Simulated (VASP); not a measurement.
# AlIn16P16 (a cell with a defect) in VASP: single point with PBE

Aim: the single point of AlIn16P16 (a cell with a defect) with PBE.

Everything below comes from runs of VASP 6.6.1. Logs are shortened: lines on timing, memory, paths and dates and some standing lists are left out, and cuts for length are marked.

## 1. The cell of the first run

The cell holds a defect, 33 atoms: a = 10.233 Å, b = 10.233 Å, c = 10.233 Å, α = 109.47°, β = 109.47°, γ = 109.47°.

## 2. Single point, PBE, collinear spin

The input, INCAR:

```
ALGO     = Normal         # electronic algorithm
EDIFF    = 1E-6           # SCF threshold, eV
ENCUT    = 400            # plane-wave cutoff, eV
GGA      = PE             # functional
GGA_COMPAT= False        
ISIF     = 2              # what is computed and relaxed
ISMEAR   = -1             # smearing method
ISPIN    = 2              # spin polarisation
LASPH    = True           # aspherical terms in the spheres
LCHARG   = False          # write CHGCAR
LORBIT   = 11             # projections on sites
LREAL    = Auto         
LWAVE    = False          # write WAVECAR
MAGMOM   = 0 0 0.03 0.01 0 0.01 0.01 0.03 0.01 0.01 0.01 0.01 0.01 0.01 0.03 0 0 0 0.04 0 0 0 0 0 0.04 0 0.04 0 0 0 0 0 0.08 # initial moments
NBANDS   = 172            # bands
NELM     = 200            # most SCF steps
NUPDOWN  = 1.0            # fixed moment
PREC     = Accurate       # precision mode
SIGMA    = 0.01           # smearing width, eV
```

The input, KPOINTS:

```
k-points
0
Gamma
  1 1 1
```

The input, POSCAR:

```
AlIn16P16
1.0
   -5.9082634700      5.9082634700     -5.9082634700
    5.9082634700      5.9082634700      5.9082634700
    5.9082634700     -5.9082634700     -5.9082634700
In P Al
16 16 1
Direct
    0.0011532153     -0.0030210230     -0.0003274228
    0.0022278966      0.2389945044      0.7488025073
    0.0026899613      0.5014751822      0.4882934748
    0.0010451463      0.7520862132      0.2447479716
    0.2559231672      0.0076946467      0.7488167247
    0.2275139737      0.2361016917      0.4833439664
    0.2554170117      0.5015973839      0.2550059772
    0.2635225236      0.7624366318      0.0098930930
    0.5055281497      0.0061320048      0.5037544475
    0.5052551423      0.2564756138      0.2531198901
    0.4928577601      0.5016277651      0.0141098142
    0.4931484547      0.7673181846      0.7488251028
    0.7493761953     -0.0045986439      0.2426056332
    0.7504723719      0.2511272572     -0.0059370237
    0.6806806298      0.5021011698      0.7489643146
    0.7499828033      0.7459578474      0.4977710481
    0.0014261382     -0.0057391652      0.7486848754
   -0.0130970801      0.2474184686      0.4953689887
    0.0014176754      0.5015020936      0.2433204794
   -0.0171518248      0.7332515759     -0.0189588702
    0.2512851716      0.0006364814      0.4952169982
    0.2510796121      0.2480023965      0.2477975140
    0.2402777072      0.5009773202      0.0022835813
    0.2410886900      0.7555165782      0.7490531731
    0.5073301174      0.0074207083      0.2546161842
    0.5047765752      0.2543406379      0.0024894794
    0.4417049973      0.5017946500      0.7486728584
    0.5047186902      0.7553138960      0.5013258997
    0.7523283318      0.0027499620     -0.0037197901
    0.7512369789      0.2695354579      0.7490084900
    0.7507957325      0.5012095373      0.5168146301
    0.7520530394      0.7489275017      0.2497585809
   -0.0512555003      0.5006379649      0.7490810155
```

Potentials or basis: VASP PAW PBE potentials, release 64 (In_d, P, Al).

The run is started by

```bash
$ cat potpaw_PBE.64/In_d/POTCAR potpaw_PBE.64/P/POTCAR potpaw_PBE.64/Al/POTCAR > POTCAR
$ mpirun -np 1 vasp_gam > vasp.out
```

OUTCAR:

```text
EDIFF = 1E-6
   ENCUT = 400
   GGA = PE
   ISIF = 2
   ISMEAR = -1
   ISPIN = 2
   LASPH = True
   LORBIT = 11
   LREAL = Auto
   NELM = 200
   NUPDOWN = 1.0
   PREC = Accurate

 ion  position               nearest neighbor table
   1  0.001  0.997  1.000-  22 2.56  29 2.56  17 2.56  20 2.58
   2  0.002  0.239  0.749-  17 2.50  18 2.58  23 2.58  30 2.69  33 2.91
   3  0.003  0.501  0.488-  19 2.50  24 2.58  18 2.58  31 2.69  33 2.90
   4  0.001  0.752  0.245-  32 2.56  21 2.56  19 2.56  20 2.58
   5  0.256  0.008  0.749-  24 2.53  21 2.56  26 2.56  17 2.56  12 3.99
   6  0.228  0.236  0.483-  21 2.54  22 2.54  18 2.54  27 2.59  15 3.81  13 4.00
   7  0.255  0.502  0.255-  23 2.54  22 2.56  28 2.56  19 2.56  11 4.00
   8  0.264  0.762  0.010-  25 2.50  24 2.58  23 2.58  20 2.69  33 2.90
   9  0.506  0.006  0.504-  21 2.55  28 2.56  25 2.56  30 2.58
  10  0.505  0.256  0.253-  22 2.56  26 2.56  25 2.56  31 2.58
  11  0.493  0.502  0.014-  32 2.54  26 2.54  23 2.54  27 2.59  15 3.81   7 4.00
  12  0.493  0.767  0.749-  28 2.54  29 2.54  24 2.54  27 2.59  15 3.81   5 3.99
  13  0.749  0.995  0.243-  18 2.54  32 2.56  29 2.56  25 2.56   6 4.00
  14  0.750  0.251  0.994-  26 2.56  29 2.56  19 2.56  30 2.58
  15  0.681  0.502  0.749-  27 2.44  20 2.70  31 2.70  30 2.71  33 2.75  12 3.81  11 3.81   6 3.81

  16  0.750  0.746  0.498-  28 2.56  32 2.56  17 2.56  31 2.58
  17  0.001  0.994  0.749-   2 2.50   1 2.56  16 2.56   5 2.56
  18  0.987  0.247  0.495-  13 2.54   6 2.54   3 2.58   2 2.58
  19  0.001  0.502  0.243-   3 2.50  14 2.56   4 2.56   7 2.56
  20  0.983  0.733  0.981-  33 2.56   4 2.58   1 2.58   8 2.69  15 2.70
  21  0.251  0.001  0.495-   6 2.54   9 2.55   4 2.56   5 2.56
  22  0.251  0.248  0.248-   6 2.54  10 2.56   1 2.56   7 2.56
  23  0.240  0.501  0.002-   7 2.54  11 2.54   8 2.58   2 2.58
  24  0.241  0.756  0.749-   5 2.53  12 2.54   8 2.58   3 2.58
  25  0.507  0.007  0.255-   8 2.50   9 2.56  10 2.56  13 2.56
  26  0.505  0.254  0.002-  11 2.54  14 2.56  10 2.56   5 2.56
  27  0.442  0.502  0.749-  15 2.44  12 2.59   6 2.59  11 2.59
  28  0.505  0.755  0.501-  12 2.54  16 2.56   9 2.56   7 2.56
  29  0.752  0.003  0.996-  12 2.54   1 2.56  14 2.56  13 2.56
  30  0.751  0.270  0.749-  33 2.55  14 2.58   9 2.58   2 2.69  15 2.71
  31  0.751  0.501  0.517-  33 2.56  10 2.58  16 2.58   3 2.69  15 2.70
  32  0.752  0.749  0.250-  11 2.54   4 2.56  16 2.56  13 2.56
  33  0.949  0.501  0.749-  30 2.55  20 2.56  31 2.56  15 2.75   3 2.90   8 2.90   2 2.91

  LATTYP: Found a body centered cubic cell.
 ALAT       =    11.8165269400

  Lattice vectors:

 A1 = (  -5.9082634700,   5.9082634700,  -5.9082634700)
 A2 = (   5.9082634700,   5.9082634700,   5.9082634700)
 A3 = (   5.9082634700,  -5.9082634700,  -5.9082634700)

Analysis of symmetry for initial positions (statically):
=====================================================================
 Subroutine PRICEL returns:
 Original cell was already a primitive cell.

 Routine SETGRP: Setting up the symmetry group for a
 body centered cubic supercell.

 Subroutine GETGRP returns: Found  1 space group operations
 (whereof  1 operations were pure point group operations)
 out of a pool of 48 trial point group operations.

The static configuration has the point symmetry C_1 .

Analysis of symmetry for dynamics (positions and initial velocities):
=====================================================================
 Subroutine PRICEL returns:
 Original cell was already a primitive cell.

 Routine SETGRP: Setting up the symmetry group for a
 body centered cubic supercell.

 Subroutine GETGRP returns: Found  1 space group operations
 (whereof  1 operations were pure point group operations)
 out of a pool of 48 trial point group operations.

The dynamic configuration has the point symmetry C_1 .

Analysis of structural, dynamic, and magnetic symmetry:
=====================================================================
[... 126 lines left out ...]

 Following reciprocal coordinates:
            Coordinates               Weight
  0.000000  0.000000  0.000000      1.000000
   k-points           NKPTS =      1   k-points in BZ     NKDIM =      1   number of bands    NBANDS=    172
   number of dos      NEDOS =    301   number of ions     NIONS =     33
   total plane-waves  NPLWV = 343000
   dimension x,y,z NGX =    70 NGY =   70 NGZ =   70
   dimension x,y,z NGXF=   140 NGYF=  140 NGZF=  140
   ions per type =              16  16   1
   NGX,Y,Z   is equivalent  to a cutoff of  11.37, 11.37, 11.37 a.u.
   NGXF,Y,Z  is equivalent  to a cutoff of  22.74, 22.74, 22.74 a.u.
 SYSTEM =  unknown system
   PREC   = accura    normal or accurate (medium, high low for compatibility)
   ISTART =      0    job   : 0-new  1-cont  2-samecut
   ICHARG =      2    charge: 1-file 2-atom 10-const
   ISPIN  =      2    spin polarized calculation?
   LNONCOLLINEAR =      F non collinear calculations
   LSORBIT =      F    spin-orbit coupling
   LASPH  =      T    aspherical Exc in radial PAW
   ENCUT  =  400.0 eV  29.40 Ry    5.42 a.u.  16.69 16.69 16.69*2*pi/ulx,y,z
   NELM   =    200;   NELMIN=  2; NELMDL= -5     # of ELM steps
   EDIFF  = 0.1E-05   stopping-criterion for ELM
   LREAL  =      T    real-space projection
   EDIFFG = 0.1E-04   stopping-criterion for IOM
   NSW    =      0    number of steps for IOM
   IBRION =     -1    ionic relax: 0-MD 1-quasi-New 2-CG
   NFREE  =      0    steps in history (QN), initial steepest desc. (CG)
   ISIF   =      2    stress and relaxation
   ISYM   =      2    0-nonsym 1-usesym 2-fastsym
   POTIM  = 0.5000    time-step for ionic-motion
   TEBEG  =    0.0;   TEEND  =   0.0 temperature during run
   PSTRESS=    0.0 pullay stress
   NELECT =     291.0000    total number of electrons
   NUPDOWN=       1.0000    fix difference up-down
   EMIN   =  10.00;   EMAX   =-10.00  energy-range for DOS
   EFERMI =   0.00;   METHOD = LEGACY
   ISMEAR =    -1;   SIGMA  =   0.01  broadening in eV -4-tet -1-fermi 0-gaus
   EFERMI_NEDOS =   21; number of points for ismear=-14 and -15
   IALGO  =     38    algorithm
   IMIX   =      4    mixing-type and parameters
     AMIX     =   0.40;   BMIX     =  1.00
     AMIX_MAG =   1.60;   BMIX_MAG =  1.00
  volume/ion in A,a.u.               =      25.00       168.70
  Fermi-wavevector in a.u.,A,eV,Ry     =   1.156714  2.185872 18.204421  1.337987
  Thomas-Fermi vector in A             =   2.293332
   LORBIT       =     11    0 simple, 1 ext, 2 COOP (PROOUT), +10 PAW based schemes
   GGA     = PE    functional components
   LHFCALC =     F    Hartree Fock is set to
   AEXX    =    0.0000 exact exchange contribution
   IVDW    =     0    specifies the selected vdW correction
   LEPSILON=     F    determine dielectric tensor
   LRPA    =     F    only Hartree local field effects (RPA)
 spin polarized calculation
  energy-cutoff  :      400.00
  volume of cell :      824.97
 maximum number of plane-waves:      7458
 NGX is ok and might be reduce to    70
   NGX = 33   NGY = 33   NGZ = 33

 number of electron     291.0000011 magnetization       0.9999996

 Free energy of the ion-electron system (eV)
  ---------------------------------------------------
  ext. energy  EPLUGINS =         0.00000000
  ---------------------------------------------------
  free energy    TOTEN  =      -133.43750057 eV

  energy without entropy =     -133.43750057  energy(sigma->0) =     -133.43750057

 E-fermi :   5.5677     XC(G=0):  -9.2953

 val. band max:        5.8588321882   @ k =   0.0000   0.0000   0.0000
 cond. band min:       5.9681468664   @ k =   0.0000   0.0000   0.0000
 fundamental gap:      0.1093146782
 Fermi energy:         6.1334546104

 spin component 1

 k-point     1 :       0.0000    0.0000    0.0000
  band No.  band energies     occupation
      1      -9.4530      1.00000
      2      -9.3334      1.00000
      3      -9.3327      1.00000
      4      -9.2367      1.00000
      5      -9.2362      1.00000
      6      -9.2201      1.00000
[... 149 lines left out ...]
    156       7.8951      0.00000
    157       7.9734      0.00000
 Fermi energy:         5.5676895941

 spin component 2

 k-point     1 :       0.0000    0.0000    0.0000
  band No.  band energies     occupation
      1      -9.4261      1.00000
      2      -9.3155      1.00000
      3      -9.3146      1.00000
      4      -9.2161      1.00000
      5      -9.2157      1.00000
      6      -9.2069      1.00000
[... 149 lines left out ...]
    156       7.9456      0.00000
    157       7.9973      0.00000
 [bands above 157 left out]

------------------------ aborting loop because EDIFF is reached ----------------------------------------

  FORCE on cell =-STRESS in cart. coord.  units (eV):
  Direction    XX          YY          ZZ          XY          YZ          ZX
  --------------------------------------------------------------------------------------
  -------------------------------------------------------------------------------------
  Total       20.4072355     20.4249214     20.4112110     -1.6857873     -1.7057639      1.7835018
  in kB       39.6328411     39.6671889     39.6405618     -3.2739633     -3.3127598      3.4637343
  external PRESSURE =      39.6468639 kB  Pullay stress =       0.0000000 kB

 VOLUME and BASIS-vectors are now :
 -----------------------------------------------------------------------------
  energy-cutoff  :      400.00
  volume of cell :      824.97
      direct lattice vectors                 reciprocal lattice vectors
    -5.908263470  5.908263470 -5.908263470     0.000000000  0.084627235 -0.084627235
     5.908263470  5.908263470  5.908263470     0.084627235  0.084627235  0.000000000
     5.908263470 -5.908263470 -5.908263470     0.084627235  0.000000000 -0.084627235

 POSITION                                       TOTAL-FORCE (eV/Angst)
 -----------------------------------------------------------------------------------
     11.78993     -0.00910     -0.02273         0.005721     -0.000485      0.004404
      5.82300     -2.99892     -3.02524        -0.006692      0.006424     -0.006749
      5.83192      0.09377      0.06199        -0.005917      0.007655     -0.005482
      5.88338      3.00366      2.99131         0.003225     -0.005659     -0.003111
      2.95761     -2.86668     -5.89081         0.000594      0.000393     -0.002327
      2.90646     -0.11656     -2.80498        -0.002177     -0.004552      0.004840
[... 25 lines left out ...]
      1.45717      7.39255     -1.49411        -0.004031     -0.001004     -0.000503
      1.77824      4.13757     -7.07330        -0.000644      0.003261     -0.001036
 -----------------------------------------------------------------------------------
    total drift:                               -0.003529     -0.000051      0.000295

  FREE ENERGIE OF THE ION-ELECTRON SYSTEM (eV)
  ---------------------------------------------------
  free  energy   TOTEN  =      -133.4375005652 eV

  energy  without entropy=     -133.4375005652  energy(sigma->0) =     -133.43750057

 total charge

# of ion       s       p       d       tot
------------------------------------------
    1        0.833   0.727   9.899  11.459
    2        0.842   0.715   9.904  11.461
    3        0.841   0.716   9.904  11.461
    4        0.833   0.727   9.899  11.459
    5        0.836   0.742   9.900  11.478
    6        0.835   0.740   9.902  11.477
[... 25 lines left out ...]
   32        1.042   1.488   0.000   2.531
   33        0.510   0.263   0.000   0.774
--------------------------------------------------
tot         30.612  35.685 158.407 224.705

 magnetization (x)

# of ion       s       p       d       tot
------------------------------------------
    1        0.006   0.002   0.001   0.009
    2        0.025   0.002   0.005   0.032
    3        0.024   0.002   0.005   0.032
    4        0.006   0.002   0.001   0.009
    5        0.009   0.003  -0.000   0.013
    6        0.007   0.003   0.000   0.010
[... 25 lines left out ...]
   32        0.004   0.000   0.000   0.005
   33        0.026   0.005   0.000   0.031
--------------------------------------------------
tot          0.400   0.122   0.024   0.545
```

Run time: 9.1 min. Hardware: 1 thread of Oxide Virtual Turin-like, shared host; peak memory 0.91 GiB.

Results:

```yaml
Free_energy: -133.4375 eV
Pressure: 4.0 GPa
Largest_force: 0.033 eV/Å
Net_moment: 1.00 μB per cell
Site_moments: In +0.01, +0.03, +0.05 (each value once); P +0.04, +0.01 (each value once); Al +0.03 μB
Valence_electrons_inside_the_program's_atomic_spheres: In 11.46, 11.48, 11.45 (each value once); P 2.54, 2.53, 2.52 (each value once); Al 0.77
```

Forces on the atoms (eV/Å):
```
In   0.006  0.000  0.004
In  -0.007  0.006 -0.007
In  -0.006  0.008 -0.005
In   0.003 -0.006 -0.003
In   0.001  0.000 -0.002
In  -0.002 -0.005  0.005
In  -0.002  0.006  0.002
In  -0.006  0.006 -0.004
In  -0.006 -0.005  0.003
In  -0.005 -0.004  0.004
In   0.003 -0.006 -0.003
In   0.003  0.008  0.001
In   0.000  0.005 -0.003
In   0.003 -0.005 -0.006
In   0.012 -0.025  0.017
In   0.004  0.002  0.004
P    0.009  0.005  0.010
P   -0.003 -0.003  0.002
P    0.004 -0.001  0.002
P    0.003  0.006 -0.006
P    0.000  0.003  0.002
P   -0.002 -0.002 -0.005
P    0.005 -0.004 -0.004
P    0.001  0.002  0.004
P    0.003 -0.002  0.004
P   -0.001  0.004  0.000
P   -0.010  0.004 -0.013
P   -0.002  0.001 -0.004
P   -0.004  0.001 -0.001
P    0.002 -0.004  0.005
P   -0.002  0.001  0.000
P   -0.004 -0.001 -0.001
Al  -0.001  0.003 -0.001
```

Caveat: the k points lie up to 0.75 Å⁻¹ apart; spin-orbit coupling is left out, which moves the levels of the heavy elements; the total moment is fixed, so each spin has its own Fermi level and the state may be an excited one.
